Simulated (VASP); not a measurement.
# CoRe2 (R-3m) in VASP: single point with PBE

Aim: the single point of CoRe2 with PBE.

Program: VASP 6.6.1. These are calculated values, not measurements. Logs are shortened: lines on timing, memory, paths and dates and some standing lists are left out, and cuts for length are marked.

**1. The cell of the first run**

Symmetry: R-3m, No. 166, trigonal system. Conventional cell: a = 2.720 Å, b = 2.720 Å, c = 19.161 Å, α = 90.00°, β = 90.00°, γ = 120.00°. Within 3.4 Å of Co (site symmetry -3m) lie 6 Re at 2.61 Å and 6 Co at 2.72 Å. Re (site symmetry 3m) has 3 Co at 2.61 Å and 9 Re at 2.71 to 2.72 Å within 3.4 Å.

**2. Single point, PBE**

INCAR

```
PREC = Accurate
ENCUT = 690
EDIFF = 1E-6
ISMEAR = 0
SIGMA = 0.1
LREAL = False
LASPH = True
NELM = 120
ALGO = Normal
ISIF = 2
LWAVE = False
LCHARG = False
GGA = PE
NBANDS = 30
GGA_COMPAT = False
```

KPOINTS

```
regular mesh
0
Gamma
  18 18 18
```

POSCAR

```
CoRe2
1.0
    1.3599715209      0.7851799237      6.3869689294
   -1.3599715209      0.7851799237      6.3869689294
    0.0000000000     -1.5703598474      6.3869689294
Co Re
1 2
Direct
    0.0000000000      0.0000000000      0.0000000000
    0.7755548658      0.7755548658      0.7755548658
    0.2244451342      0.2244451342      0.2244451342
```

Potentials or basis: VASP PAW PBE potentials, release 64 (Co_sv, Re_sv_GW).

Started as:

```
$ cat potpaw_PBE.64/Co_sv/POTCAR potpaw_PBE.64/Re_sv_GW/POTCAR > POTCAR
$ mpirun -np 1 vasp_std > vasp.out
```

OUTCAR:

```text
PREC = Accurate
   ENCUT = 690
   EDIFF = 1E-6
   ISMEAR = 0
   LREAL = False
   LASPH = True
   NELM = 120
   ISIF = 2
   GGA = PE

 ion  position               nearest neighbor table
   1  0.000  0.000  0.000-   2 2.61   2 2.61   3 2.61   3 2.61   2 2.61   3 2.61
   2  0.776  0.776  0.776-   1 2.61   1 2.61   1 2.61   3 2.71   3 2.71   3 2.71
   3  0.224  0.224  0.224-   1 2.61   1 2.61   1 2.61   2 2.71   2 2.71   2 2.71

  LATTYP: Found a trigonal (rhomboedric) cell.
 ALAT       =     6.5771880128
 COS(alpha) =     0.9144915350

  Lattice vectors:

 A1 = (   1.3599715209,   0.7851799237,   6.3869689294)
 A2 = (  -1.3599715209,   0.7851799237,   6.3869689294)
 A3 = (   0.0000000000,  -1.5703598474,   6.3869689294)

Analysis of symmetry for initial positions (statically):
=====================================================================
 Subroutine PRICEL returns:
 Original cell was already a primitive cell.

 Routine SETGRP: Setting up the symmetry group for a
 trigonal (rhombohedral) supercell.

 Subroutine GETGRP returns: Found 12 space group operations
 (whereof 12 operations were pure point group operations)
 out of a pool of 12 trial point group operations.

The static configuration has the point symmetry D_3d.

Analysis of symmetry for dynamics (positions and initial velocities):
=====================================================================
 Subroutine PRICEL returns:
 Original cell was already a primitive cell.

 Routine SETGRP: Setting up the symmetry group for a
 trigonal (rhombohedral) supercell.

 Subroutine GETGRP returns: Found 12 space group operations
 (whereof 12 operations were pure point group operations)
 out of a pool of 12 trial point group operations.

The dynamic configuration has the point symmetry D_3d.

 Subroutine INISYM returns: Found 12 space group operations
 (whereof 12 operations are pure point group operations),
 and found     1 'primitive' translations

----------------------------------------------------------------------------------------

                                     Primitive cell

  volume of cell :      40.9209

  direct lattice vectors                    reciprocal lattice vectors
     1.359971521  0.785179924  6.386968929     0.367654758  0.212265573  0.052189597
    -1.359971521  0.785179924  6.386968929    -0.367654758  0.212265573  0.052189597
     0.000000000 -1.570359847  6.386968929     0.000000000 -0.424531147  0.052189597

  length of vectors
     6.577188013  6.577188013  6.577188013     0.427727072  0.427727072  0.427727072

  position of ions in fractional coordinates (direct lattice)
     0.000000000  0.000000000  0.000000000
     0.775554866  0.775554866  0.775554866
     0.224445134  0.224445134  0.224445134

  ion indices of the primitive-cell ions
   primitive index   ion index
                 1           1
                 2           2
                 3           3

----------------------------------------------------------------------------------------

 KPOINTS: regular mesh

Automatic generation of k-mesh.
 Grid dimensions read from file:
 generate k-points for:   18   18   18

 Generating k-lattice:

  Cartesian coordinates                     Fractional coordinates (reciprocal lattice)
     0.020425264  0.011792532  0.002899422     0.055555556  0.000000000 -0.000000000
    -0.020425264  0.011792532  0.002899422     0.000000000  0.055555556 -0.000000000
     0.000000000 -0.023585064  0.002899422    -0.000000000 -0.000000000  0.055555556

  Length of vectors
     0.023762615  0.023762615  0.023762615

  Shift w.r.t. Gamma in fractional coordinates (k-lattice)
     0.000000000  0.000000000  0.000000000

 Subroutine IBZKPT returns following result:
 ===========================================

 Found    580 irreducible k-points:

 Following reciprocal coordinates:
            Coordinates               Weight
  0.000000  0.000000  0.000000      1.000000
  0.055556 -0.000000  0.000000      6.000000
  0.111111 -0.000000  0.000000      6.000000
  0.166667 -0.000000 -0.000000      6.000000
  0.222222  0.000000  0.000000      6.000000
  0.277778  0.000000  0.000000      6.000000
[... 16 lines left out ...]
 -0.277778  0.055556 -0.000000     12.000000
 -0.222222  0.055556  0.000000     12.000000
 [... further k-points ...]
   k-points           NKPTS =    580   k-points in BZ     NKDIM =    580   number of bands    NBANDS=     30
   number of dos      NEDOS =    301   number of ions     NIONS =      3
   total plane-waves  NPLWV = 175616
   dimension x,y,z NGX =    56 NGY =   56 NGZ =   56
   dimension x,y,z NGXF=   112 NGYF=  112 NGZF=  112
   ions per type =               1   2
   NGX,Y,Z   is equivalent  to a cutoff of  14.15, 14.15, 14.15 a.u.
   NGXF,Y,Z  is equivalent  to a cutoff of  28.31, 28.31, 28.31 a.u.
 SYSTEM =  unknown system
   PREC   = accura    normal or accurate (medium, high low for compatibility)
   ISTART =      0    job   : 0-new  1-cont  2-samecut
   ICHARG =      2    charge: 1-file 2-atom 10-const
   ISPIN  =      1    spin polarized calculation?
   LNONCOLLINEAR =      F non collinear calculations
   LSORBIT =      F    spin-orbit coupling
   LASPH  =      T    aspherical Exc in radial PAW
   ENCUT  =  690.0 eV  50.71 Ry    7.12 a.u.  14.09 14.09 14.09*2*pi/ulx,y,z
   NELM   =    120;   NELMIN=  2; NELMDL= -5     # of ELM steps
   EDIFF  = 0.1E-05   stopping-criterion for ELM
   LREAL  =      F    real-space projection
   EDIFFG = 0.1E-04   stopping-criterion for IOM
   NSW    =      0    number of steps for IOM
   IBRION =     -1    ionic relax: 0-MD 1-quasi-New 2-CG
   NFREE  =      0    steps in history (QN), initial steepest desc. (CG)
   ISIF   =      2    stress and relaxation
   ISYM   =      2    0-nonsym 1-usesym 2-fastsym
   POTIM  = 0.5000    time-step for ionic-motion
   TEBEG  =    0.0;   TEEND  =   0.0 temperature during run
   PSTRESS=    0.0 pullay stress
   NELECT =      47.0000    total number of electrons
   NUPDOWN=      -1.0000    fix difference up-down
   EMIN   =  10.00;   EMAX   =-10.00  energy-range for DOS
   EFERMI =   0.00;   METHOD = LEGACY
   ISMEAR =     0;   SIGMA  =   0.10  broadening in eV -4-tet -1-fermi 0-gaus
   EFERMI_NEDOS =   21; number of points for ismear=-14 and -15
   IALGO  =     38    algorithm
   IMIX   =      4    mixing-type and parameters
     AMIX     =   0.40;   BMIX     =  1.00
     AMIX_MAG =   1.60;   BMIX_MAG =  1.00
  volume/ion in A,a.u.               =      13.64        92.05
  Fermi-wavevector in a.u.,A,eV,Ry     =   1.714454  3.239848 39.992306  2.939352
  Thomas-Fermi vector in A             =   2.792009
   LORBIT       =      0    0 simple, 1 ext, 2 COOP (PROOUT), +10 PAW based schemes
   GGA     = PE    functional components
   LHFCALC =     F    Hartree Fock is set to
   AEXX    =    0.0000 exact exchange contribution
   IVDW    =     0    specifies the selected vdW correction
   LEPSILON=     F    determine dielectric tensor
   LRPA    =     F    only Hartree local field effects (RPA)
 non-spin polarized calculation
 Gauss-broadening in eV      SIGMA  =   0.10
  energy-cutoff  :      690.00
  volume of cell :       40.92
 maximum number of plane-waves:      1705
   NGX = 29   NGY = 29   NGZ = 29

 number of electron      47.0000011 magnetization

 Free energy of the ion-electron system (eV)
  ---------------------------------------------------
  ext. energy  EPLUGINS =         0.00000000
  ---------------------------------------------------
  free energy    TOTEN  =       -34.92824359 eV

  energy without entropy =      -34.91027239  energy(sigma->0) =      -34.91925799

 E-fermi :  12.5536     XC(G=0): -14.0225

 val. band max:       12.5531881709   @ k =  -0.2778   0.3333   0.1667
 cond. band min:      12.5538802992   @ k =  -0.4444   0.4444   0.2222
 fundamental gap:      0.0006921284
 Fermi energy:        12.5535646711

 k-point     1 :       0.0000    0.0000    0.0000
  band No.  band energies     occupation
      1     -82.3477      2.00000
      2     -67.4810      2.00000
      3     -67.4117      2.00000
      4     -45.7849      2.00000
      5     -45.4919      2.00000
      6     -45.4919      2.00000
[... 22 lines left out ...]
     29      15.4139      0.00000
     30      15.4139      0.00000

 k-point     2 :       0.0556   -0.0000    0.0000
  band No.  band energies     occupation
      1     -82.3473      2.00000
      2     -67.4779      2.00000
      3     -67.4095      2.00000
      4     -45.7848      2.00000
      5     -45.4948      2.00000
      6     -45.4925      2.00000
[... 22 lines left out ...]
     29      15.4351      0.00000
     30      15.5723      0.00000

 k-point     3 :       0.1111   -0.0000    0.0000
  band No.  band energies     occupation
      1     -82.3464      2.00000
      2     -67.4688      2.00000
      3     -67.4031      2.00000
      4     -45.7837      2.00000
      5     -45.5031      2.00000
      6     -45.4947      2.00000
[... 22 lines left out ...]
     29      15.4722      0.00000
     30      15.9599      0.00000

 k-point     4 :       0.1667   -0.0000   -0.0000
  band No.  band energies     occupation
      1     -82.3449      2.00000
      2     -67.4547      2.00000
      3     -67.3935      2.00000
      4     -45.7821      2.00000
      5     -45.5157      2.00000
      6     -45.4979      2.00000
[... 22 lines left out ...]
     29      15.4864      0.00000
     30      16.4518      0.00000

 k-point     5 :       0.2222    0.0000    0.0000
  band No.  band energies     occupation
      1     -82.3432      2.00000
      2     -67.4372      2.00000
      3     -67.3819      2.00000
      4     -45.7800      2.00000
      5     -45.5313      2.00000
      6     -45.5018      2.00000
[... 22 lines left out ...]
     29      15.4686      0.00000
     30      16.9922      0.00000
[... 526 lines left out ...]
     29      17.3938      0.00000
     30      18.8045      0.00000

 k-point    22 :      -0.3333    0.0556    0.0000
  band No.  band energies     occupation
      1     -82.3386      2.00000
      2     -67.3897      2.00000
      3     -67.3543      2.00000
      4     -45.7748      2.00000
      5     -45.5699      2.00000
      6     -45.5131      2.00000
[... 22 lines left out ...]
     29      16.4795      0.00000
     30      18.3232      0.00000

 k-point    23 :      -0.2778    0.0556   -0.0000
  band No.  band energies     occupation
      1     -82.3402      2.00000
      2     -67.4071      2.00000
      3     -67.3635      2.00000
      4     -45.7766      2.00000
      5     -45.5560      2.00000
      6     -45.5093      2.00000
[... 22 lines left out ...]
     29      15.9173      0.00000
     30      17.7605      0.00000

 k-point    24 :      -0.2222    0.0556    0.0000
  band No.  band energies     occupation
      1     -82.3420      2.00000
      2     -67.4260      2.00000
      3     -67.3748      2.00000
      4     -45.7787      2.00000
      5     -45.5402      2.00000
      6     -45.5049      2.00000
[... 22 lines left out ...]
     29      15.6219      0.00000
     30      17.2298      0.00000

 [... further k-points ...]
[... 5 lines left out ...]
  --------------------------------------------------------------------------------------
  -------------------------------------------------------------------------------------
  Total       -0.1623310     -0.1623310     -0.1858950      0.0000000      0.0000000     -0.0000000
  in kB       -6.3557526     -6.3557526     -7.2783558      0.0000000      0.0000000     -0.0000000
  external PRESSURE =      -6.6632870 kB  Pullay stress =       0.0000000 kB

 VOLUME and BASIS-vectors are now :
 -----------------------------------------------------------------------------
  energy-cutoff  :      690.00
  volume of cell :       40.92
      direct lattice vectors                 reciprocal lattice vectors
     1.359971521  0.785179924  6.386968929     0.367654758  0.212265573  0.052189597
    -1.359971521  0.785179924  6.386968929    -0.367654758  0.212265573  0.052189597
     0.000000000 -1.570359847  6.386968929     0.000000000 -0.424531147  0.052189597

 POSITION                                       TOTAL-FORCE (eV/Angst)
 -----------------------------------------------------------------------------------
      0.00000      0.00000      0.00000         0.000000      0.000000      0.000000
      0.00000      0.00000     14.86033         0.000000     -0.000000     -0.005147
      0.00000      0.00000      4.30057         0.000000      0.000000      0.005147
 -----------------------------------------------------------------------------------
    total drift:                               -0.000000      0.000000     -0.000000

  FREE ENERGIE OF THE ION-ELECTRON SYSTEM (eV)
  ---------------------------------------------------
  free  energy   TOTEN  =       -34.9282435895 eV

  energy  without entropy=      -34.9102723911  energy(sigma->0) =      -34.91925799
```

It took 54 min on 1 thread of Intel Xeon 6975P-C (Granite Rapids), shared host; peak memory 1.2 GiB.

What came out:

| Quantity | Value |
| --- | --- |
| Free energy | -34.9282 eV |
| Pressure | -0.7 GPa |
| Largest force | 0.005 eV/Å |
| Band gap on the k mesh | zero (an odd number of electrons rules out a gap without spin polarisation) |

Forces on the atoms (eV/Å):
```
Co   0.000  0.000  0.000
Re   0.000  0.000 -0.005
Re   0.000  0.000  0.005
```

Stress tensor (GPa, compression positive):
```
-0.64  0.00  0.00
 0.00 -0.64  0.00
 0.00  0.00 -0.73
```

Caveat: spin-orbit coupling is left out, which moves the levels of the heavy elements; the run has no spin polarisation. Spin polarisation is off, so any magnetic state and its effect on volume and gap are missing.
